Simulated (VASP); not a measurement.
# BAs (F-43m) in VASP: notebook

BAs is run at these levels: LDA, PBE; tasks: single point.

Program: VASP 6.6.1. These are calculated values, not measurements. Logs are shortened: lines on timing, memory, paths and dates and some standing lists are left out, and cuts for length are marked.

## 1. The cell of the first run

Symmetry: F-43m, No. 216, cubic system. The conventional cell has a = 4.809 Å, b = 4.809 Å, c = 4.809 Å, α = 90.00°, β = 90.00°, γ = 90.00°. Within 2.8 Å of B (site symmetry -43m) lie 4 As at 2.08 Å. Within 2.8 Å of As (site symmetry -43m) lie 4 B at 2.08 Å.

## 2. Single point, LDA

Contents of INCAR:

```
SYSTEM = BAs
PREC = Accurate
ENCUT = 500
EDIFF = 1E-6
ISMEAR = -1
SIGMA = 0.01
LREAL = .FALSE.
LASPH = .TRUE.
NELM = 120
ALGO = Normal
ISIF = 2
LWAVE = .FALSE.
LCHARG = .FALSE.
GGA = CA
NBANDS = 11
GGA_COMPAT = .FALSE.
```

Contents of KPOINTS:

```
Automatic mesh
0
G
  10 10 10
  0 0 0
```

Contents of POSCAR:

```
BAs
1.0
    0.0000000000      2.4046708983      2.4046708983
    2.4046708983      0.0000000000      2.4046708983
    2.4046708983      2.4046708983      0.0000000000
B As
1 1
Direct
    0.7500000005      0.7500000005      0.7500000005
    0.0000000000      0.0000000000      0.0000000000
```

Potentials or basis: VASP PAW LDA potentials, release 64 (B, As).

Run with:

```console
$ cat potpaw_LDA.64/B/POTCAR potpaw_LDA.64/As/POTCAR > POTCAR
$ mpirun -np 1 vasp_std > vasp.out
```

OUTCAR:

```text
SYSTEM = BAs
   PREC = Accurate
   ENCUT = 500
   EDIFF = 1E-6
   ISMEAR = -1
   LREAL = .FALSE.
   LASPH = .TRUE.
   NELM = 120
   ISIF = 2
   GGA = CA

 ion  position               nearest neighbor table
   1  0.750  0.750  0.750-   2 2.08   2 2.08   2 2.08   2 2.08
   2  0.000  0.000  0.000-   1 2.08   1 2.08   1 2.08   1 2.08

  LATTYP: Found a face centered cubic cell.
 ALAT       =     4.8093417966

  Lattice vectors:

 A1 = (   0.0000000000,   2.4046708983,   2.4046708983)
 A2 = (   2.4046708983,   0.0000000000,   2.4046708983)
 A3 = (   2.4046708983,   2.4046708983,   0.0000000000)

Analysis of symmetry for initial positions (statically):
=====================================================================
 Subroutine PRICEL returns:
 Original cell was already a primitive cell.

 Routine SETGRP: Setting up the symmetry group for a
 face centered cubic supercell.

 Subroutine GETGRP returns: Found 24 space group operations
 (whereof 24 operations were pure point group operations)
 out of a pool of 48 trial point group operations.

The static configuration has the point symmetry T_d .

Analysis of symmetry for dynamics (positions and initial velocities):
=====================================================================
 Subroutine PRICEL returns:
 Original cell was already a primitive cell.

 Routine SETGRP: Setting up the symmetry group for a
 face centered cubic supercell.

 Subroutine GETGRP returns: Found 24 space group operations
 (whereof 24 operations were pure point group operations)
 out of a pool of 48 trial point group operations.

The dynamic configuration has the point symmetry T_d .

 Subroutine INISYM returns: Found 24 space group operations
 (whereof 24 operations are pure point group operations),
 and found     1 'primitive' translations

----------------------------------------------------------------------------------------

                                     Primitive cell

  volume of cell :      27.8097

  direct lattice vectors                    reciprocal lattice vectors
     0.000000000  2.404670898  2.404670898    -0.207928661  0.207928661  0.207928661
     2.404670898  0.000000000  2.404670898     0.207928661 -0.207928661  0.207928661
     2.404670898  2.404670898  0.000000000     0.207928661  0.207928661 -0.207928661

  length of vectors
     3.400718197  3.400718197  3.400718197     0.360143005  0.360143005  0.360143005

  position of ions in fractional coordinates (direct lattice)
     0.750000001  0.750000001  0.750000001
     0.000000000  0.000000000  0.000000000

  ion indices of the primitive-cell ions
   primitive index   ion index
                 1           1
                 2           2

----------------------------------------------------------------------------------------

 KPOINTS: Automatic mesh

Automatic generation of k-mesh.
 Grid dimensions read from file:
 generate k-points for:   10   10   10

 Generating k-lattice:

  Cartesian coordinates                     Fractional coordinates (reciprocal lattice)
    -0.020792866  0.020792866  0.020792866     0.100000000  0.000000000  0.000000000
     0.020792866 -0.020792866  0.020792866     0.000000000  0.100000000  0.000000000
     0.020792866  0.020792866 -0.020792866     0.000000000  0.000000000  0.100000000

  Length of vectors
     0.036014301  0.036014301  0.036014301

  Shift w.r.t. Gamma in fractional coordinates (k-lattice)
     0.000000000  0.000000000  0.000000000

 Subroutine IBZKPT returns following result:
 ===========================================

 Found     47 irreducible k-points:

 Following reciprocal coordinates:
            Coordinates               Weight
  0.000000  0.000000  0.000000      1.000000
  0.100000  0.000000  0.000000      8.000000
  0.200000  0.000000  0.000000      8.000000
  0.300000  0.000000  0.000000      8.000000
  0.400000  0.000000  0.000000      8.000000
  0.500000  0.000000  0.000000      4.000000
[... 16 lines left out ...]
  0.300000  0.300000  0.000000      6.000000
  0.400000  0.300000  0.000000     24.000000
 [... further k-points ...]
   k-points           NKPTS =     47   k-points in BZ     NKDIM =     47   number of bands    NBANDS=     11
   number of dos      NEDOS =    301   number of ions     NIONS =      2
   total plane-waves  NPLWV =  21952
   dimension x,y,z NGX =    28 NGY =   28 NGZ =   28
   dimension x,y,z NGXF=    56 NGYF=   56 NGZF=   56
   ions per type =               1   1
   NGX,Y,Z   is equivalent  to a cutoff of  13.69, 13.69, 13.69 a.u.
   NGXF,Y,Z  is equivalent  to a cutoff of  27.38, 27.38, 27.38 a.u.
 SYSTEM =  BAs
   PREC   = accura    normal or accurate (medium, high low for compatibility)
   ISTART =      0    job   : 0-new  1-cont  2-samecut
   ICHARG =      2    charge: 1-file 2-atom 10-const
   ISPIN  =      1    spin polarized calculation?
   LNONCOLLINEAR =      F non collinear calculations
   LSORBIT =      F    spin-orbit coupling
   LASPH  =      T    aspherical Exc in radial PAW
   ENCUT  =  500.0 eV  36.75 Ry    6.06 a.u.   6.20  6.20  6.20*2*pi/ulx,y,z
   NELM   =    120;   NELMIN=  2; NELMDL= -5     # of ELM steps
   EDIFF  = 0.1E-05   stopping-criterion for ELM
   LREAL  =      F    real-space projection
   EDIFFG = 0.1E-04   stopping-criterion for IOM
   NSW    =      0    number of steps for IOM
   IBRION =     -1    ionic relax: 0-MD 1-quasi-New 2-CG
   NFREE  =      0    steps in history (QN), initial steepest desc. (CG)
   ISIF   =      2    stress and relaxation
   ISYM   =      2    0-nonsym 1-usesym 2-fastsym
   POTIM  = 0.5000    time-step for ionic-motion
   TEBEG  =    0.0;   TEEND  =   0.0 temperature during run
   PSTRESS=    0.0 pullay stress
   NELECT =       8.0000    total number of electrons
   NUPDOWN=      -1.0000    fix difference up-down
   EMIN   =  10.00;   EMAX   =-10.00  energy-range for DOS
   EFERMI =   0.00;   METHOD = LEGACY
   ISMEAR =    -1;   SIGMA  =   0.01  broadening in eV -4-tet -1-fermi 0-gaus
   EFERMI_NEDOS =   21; number of points for ismear=-14 and -15
   IALGO  =     38    algorithm
   IMIX   =      4    mixing-type and parameters
     AMIX     =   0.40;   BMIX     =  1.00
     AMIX_MAG =   1.60;   BMIX_MAG =  1.00
  volume/ion in A,a.u.               =      13.90        93.83
  Fermi-wavevector in a.u.,A,eV,Ry     =   1.080702  2.042230 15.890465  1.167916
  Thomas-Fermi vector in A             =   2.216699
   LORBIT       =      0    0 simple, 1 ext, 2 COOP (PROOUT), +10 PAW based schemes
   GGA     = CA    functional components
   LHFCALC =     F    Hartree Fock is set to
   AEXX    =    0.0000 exact exchange contribution
   IVDW    =     0    specifies the selected vdW correction
   LEPSILON=     F    determine dielectric tensor
   LRPA    =     F    only Hartree local field effects (RPA)
 non-spin polarized calculation
  energy-cutoff  :      500.00
  volume of cell :       27.81
 maximum number of plane-waves:       725
 NGX is ok and might be reduce to    28

 number of electron       8.0000000 magnetization

 Free energy of the ion-electron system (eV)
  ---------------------------------------------------
  ext. energy  EPLUGINS =         0.00000000
  ---------------------------------------------------
  free energy    TOTEN  =       -12.90541317 eV

  energy without entropy =      -12.90541317  energy(sigma->0) =      -12.90541317

 E-fermi :   6.1720     XC(G=0): -10.6999

 val. band max:        5.9304654306   @ k =   0.0000   0.0000   0.0000
 cond. band min:       7.0702053549   @ k =   0.4000   0.4000   0.0000
 fundamental gap:      1.1397399243
 Fermi energy:         6.1720052560

 k-point     1 :       0.0000    0.0000    0.0000
  band No.  band energies     occupation
      1      -9.2645      2.00000
      2       5.9305      2.00000
      3       5.9305      2.00000
      4       5.9305      2.00000
      5       9.1540      0.00000
      6       9.1540      0.00000
      7       9.1540      0.00000
      8      10.3664      0.00000
      9      15.1867      0.00000
     10      18.8795      0.00000
     11      18.8795      0.00000

 k-point     2 :       0.1000    0.0000    0.0000
  band No.  band energies     occupation
      1      -9.1039      2.00000
      2       4.5544      2.00000
      3       5.6361      2.00000
      4       5.6361      2.00000
      5       9.2510      0.00000
      6       9.5412      0.00000
      7       9.5412      0.00000
      8      11.2726      0.00000
      9      15.8165      0.00000
     10      17.7727      0.00000
     11      17.7727      0.00000

 k-point     3 :       0.2000    0.0000    0.0000
  band No.  band energies     occupation
      1      -8.6305      2.00000
      2       2.2289      2.00000
      3       5.0742      2.00000
      4       5.0742      2.00000
      5       9.0152      0.00000
      6      10.2438      0.00000
      7      10.2438      0.00000
      8      12.8868      0.00000
      9      16.8265      0.00000
     10      17.0478      0.00000
     11      17.0478      0.00000

 k-point     4 :       0.3000    0.0000    0.0000
  band No.  band energies     occupation
      1      -7.8819      2.00000
      2      -0.0183      2.00000
      3       4.5765      2.00000
      4       4.5765      2.00000
      5       8.7434      0.00000
      6      10.6485      0.00000
      7      10.6485      0.00000
      8      14.1408      0.00000
      9      16.9709      0.00000
     10      17.4631      0.00000
     11      17.4631      0.00000

 k-point     5 :       0.4000    0.0000    0.0000
  band No.  band energies     occupation
      1      -6.9929      2.00000
      2      -1.8480      2.00000
      3       4.2569      2.00000
      4       4.2569      2.00000
      5       8.5634      0.00000
      6      10.6870      0.00000
      7      10.6870      0.00000
      8      14.5687      0.00000
      9      17.6360      0.00000
     10      18.9215      0.00000
     11      18.9215      0.00000
[... 211 lines left out ...]
 k-point    21 :      -0.3000    0.2000    0.0000
  band No.  band energies     occupation
      1      -6.7846      2.00000
      2      -0.9801      2.00000
      3       1.4016      2.00000
      4       4.0185      2.00000
      5       9.3703      0.00000
      6      11.7654      0.00000
      7      11.9788      0.00000
      8      13.8427      0.00000
      9      16.5511      0.00000
     10      17.7317      0.00000
     11      20.8858      0.00000

 k-point    22 :      -0.2000    0.2000    0.0000
  band No.  band energies     occupation
      1      -7.6253      2.00000
      2       0.5454      2.00000
      3       1.9427      2.00000
      4       4.6650      2.00000
      5       9.7536      0.00000
      6      10.9596      0.00000
      7      11.7957      0.00000
      8      12.7556      0.00000
      9      15.7743      0.00000
     10      18.2351      0.00000
     11      19.7500      0.00000

 k-point    23 :       0.3000    0.3000    0.0000
  band No.  band energies     occupation
      1      -7.3954      2.00000
      2       0.7960      2.00000
      3       2.8117      2.00000
      4       2.8117      2.00000
      5       7.2881      0.00000
      6       9.5136      0.00000
      7      14.1805      0.00000
      8      14.1805      0.00000
      9      16.6471      0.00000
     10      20.5348      0.00000
     11      20.9970      0.00000

 k-point    24 :       0.4000    0.3000    0.0000
  band No.  band energies     occupation
      1      -6.6909      2.00000
      2      -0.4132      2.00000
      3       2.0374      2.00000
      4       2.5206      2.00000
      5       7.5835      0.00000
      6       9.2557      0.00000
      7      14.5434      0.00000
      8      14.7862      0.00000
      9      17.6505      0.00000
     10      21.3004      0.00000
     11      21.7019      0.00000

 [... further k-points ...]

------------------------ aborting loop because EDIFF is reached ----------------------------------------

  FORCE on cell =-STRESS in cart. coord.  units (eV):
  Direction    XX          YY          ZZ          XY          YZ          ZX
  --------------------------------------------------------------------------------------
  -------------------------------------------------------------------------------------
  Total       -0.9885977     -0.9885977     -0.9885977      0.0000000     -0.0000000     -0.0000000
  in kB      -56.9551837    -56.9551837    -56.9551837      0.0000000     -0.0000000     -0.0000000
  external PRESSURE =     -56.9551837 kB  Pullay stress =       0.0000000 kB

 VOLUME and BASIS-vectors are now :
 -----------------------------------------------------------------------------
  energy-cutoff  :      500.00
  volume of cell :       27.81
      direct lattice vectors                 reciprocal lattice vectors
     0.000000000  2.404670898  2.404670898    -0.207928661  0.207928661  0.207928661
     2.404670898  0.000000000  2.404670898     0.207928661 -0.207928661  0.207928661
     2.404670898  2.404670898  0.000000000     0.207928661  0.207928661 -0.207928661

 POSITION                                       TOTAL-FORCE (eV/Angst)
 -----------------------------------------------------------------------------------
      3.60701      3.60701      3.60701         0.000000      0.000000      0.000000
      0.00000      0.00000      0.00000        -0.000000     -0.000000     -0.000000
 -----------------------------------------------------------------------------------
    total drift:                               -0.000000     -0.000000     -0.000000

  FREE ENERGIE OF THE ION-ELECTRON SYSTEM (eV)
  ---------------------------------------------------
  free  energy   TOTEN  =       -12.9054131739 eV

  energy  without entropy=      -12.9054131739  energy(sigma->0) =      -12.90541317
```

Run time: 13 s. Hardware: 1 thread of Intel Xeon 8481C, shared host; peak memory 0.15 GiB.

What came out:

| Quantity | Value |
| --- | --- |
| Free energy | -12.9054 eV |
| Pressure | -5.7 GPa |
| Band gap on the k mesh | 1.14 eV (least direct gap 3.22 eV) |

Caveat: the cell stands under tension.

## 3. Single point, PBE

Contents of INCAR:

```
SYSTEM = BAs
  PREC = Accurate
  ENCUT = 500
  EDIFF = 1E-6
  ISMEAR = -1
  SIGMA = 0.01
  LREAL = .False.
  LASPH = .True.
  NELM = 120
  ALGO = Normal
  ISIF = 2
  LWAVE = .False.
  LCHARG = .False.
  GGA = PE
  NBANDS = 11
  GGA_COMPAT = .False.
```

Contents of KPOINTS:

```
Automatic mesh
0
Gamma
  6 6 6
  0 0 0
```

POSCAR is that of step 2.

Potentials or basis: VASP PAW PBE potentials, release 64 (B, As).

Run with:

```console
$ cat potpaw_PBE.64/B/POTCAR potpaw_PBE.64/As/POTCAR > POTCAR
$ mpirun -np 1 vasp_std > vasp.out
```

OUTCAR:

```text
SYSTEM = BAs
   PREC = Accurate
   ENCUT = 500
   EDIFF = 1E-6
   ISMEAR = -1
   LREAL = .False.
   LASPH = .True.
   NELM = 120
   ISIF = 2
   GGA = PE

 ion  position               nearest neighbor table
   1  0.750  0.750  0.750-   2 2.08   2 2.08   2 2.08   2 2.08
   2  0.000  0.000  0.000-   1 2.08   1 2.08   1 2.08   1 2.08

  LATTYP: Found a face centered cubic cell.
 ALAT       =     4.8093417966

  Lattice vectors:

[... 399 lines left out ...]

------------------------ aborting loop because EDIFF is reached ----------------------------------------

  FORCE on cell =-STRESS in cart. coord.  units (eV):
  Direction    XX          YY          ZZ          XY          YZ          ZX
  --------------------------------------------------------------------------------------
  -------------------------------------------------------------------------------------
  Total        0.1078934      0.1078934      0.1078934     -0.0000000     -0.0000000      0.0000000
  in kB        6.2159650      6.2159650      6.2159650     -0.0000000     -0.0000000      0.0000000
  external PRESSURE =       6.2159650 kB  Pullay stress =       0.0000000 kB

 VOLUME and BASIS-vectors are now :
 -----------------------------------------------------------------------------
  energy-cutoff  :      500.00
  volume of cell :       27.81
      direct lattice vectors                 reciprocal lattice vectors
     0.000000000  2.404670898  2.404670898    -0.207928661  0.207928661  0.207928661
     2.404670898  0.000000000  2.404670898     0.207928661 -0.207928661  0.207928661
     2.404670898  2.404670898  0.000000000     0.207928661  0.207928661 -0.207928661

 POSITION                                       TOTAL-FORCE (eV/Angst)
 -----------------------------------------------------------------------------------
      3.60701      3.60701      3.60701        -0.000000      0.000000      0.000000
      0.00000      0.00000      0.00000         0.000000     -0.000000     -0.000000
 -----------------------------------------------------------------------------------
    total drift:                               -0.000000     -0.000000     -0.000000

  FREE ENERGIE OF THE ION-ELECTRON SYSTEM (eV)
  ---------------------------------------------------
  free  energy   TOTEN  =       -11.3945321391 eV

  energy  without entropy=      -11.3945321391  energy(sigma->0) =      -11.39453214
```

OSZICAR:

```text
N       E                     dE             d eps       ncg     rms          rms(c)
DAV:   1     0.917279201689E+01    0.91728E+01   -0.36109E+03   352   0.606E+02
DAV:   2    -0.113824621389E+02   -0.20555E+02   -0.19624E+02   492   0.103E+02
DAV:   3    -0.119980145812E+02   -0.61555E+00   -0.61295E+00   453   0.144E+01
DAV:   4    -0.120001300492E+02   -0.21155E-02   -0.21154E-02   370   0.889E-01
DAV:   5    -0.120001328938E+02   -0.28446E-05   -0.28446E-05   424   0.367E-02    0.480E+00
DAV:   6    -0.114559732100E+02    0.54416E+00   -0.15351E+00   370   0.497E+00    0.233E+00
DAV:   7    -0.114006095076E+02    0.55364E-01   -0.17813E-01   403   0.208E+00    0.971E-01
DAV:   8    -0.113940468696E+02    0.65626E-02   -0.20087E-02   391   0.802E-01    0.970E-02
DAV:   9    -0.113943637946E+02   -0.31692E-03   -0.78964E-04   400   0.160E-01    0.569E-02
DAV:  10    -0.113945259062E+02   -0.16211E-03   -0.19815E-04   366   0.858E-02    0.119E-02
DAV:  11    -0.113945318610E+02   -0.59548E-05   -0.54350E-06   429   0.156E-02    0.995E-03
DAV:  12    -0.113945321391E+02   -0.27805E-06   -0.27865E-06   367   0.916E-03
   1 F= -.11394532E+02 E0= -.11394532E+02  d E =-.432496E-13
```

stdout:

```text
POSCAR found type information on POSCAR B As
 POSCAR found :  2 types and       2 ions
 scaLAPACK will be used
 LDA part: xc-table for (Slater+PW92), standard interpolation
 POSCAR, INCAR and KPOINTS ok, starting setup
 FFT: planning ... GRIDC
 FFT: planning ... GRID_SOFT
 FFT: planning ... GRID
 WAVECAR not read
 entering main loop
```

Run time: 8 s. Hardware: 1 thread of Intel Xeon 8481C, shared host; peak memory 0.16 GiB.

Results:

```yaml
Free_energy: -11.3945 eV
Pressure: 0.6 GPa
Band_gap_on_the_k_mesh: 1.29 eV (least direct gap 3.25 eV)
```

Levels at points of the mesh, in eV from the valence-band top:
```tsv
k point	band 1	band 2	band 3	band 4	band 5	band 6	band 7	band 8
(0.00, 0.00, 0.00)	-15.22	0.00	0.00	0.00	3.25	3.25	3.25	4.43
(0.50, 0.00, 0.00)	-12.42	-8.64	-1.79	-1.79	2.57	4.75	4.75	8.82
(0.50, 0.50, 0.00)	-11.14	-8.42	-4.00	-4.00	1.45	1.46	11.17	11.17
```

A k mesh can miss the band edges.
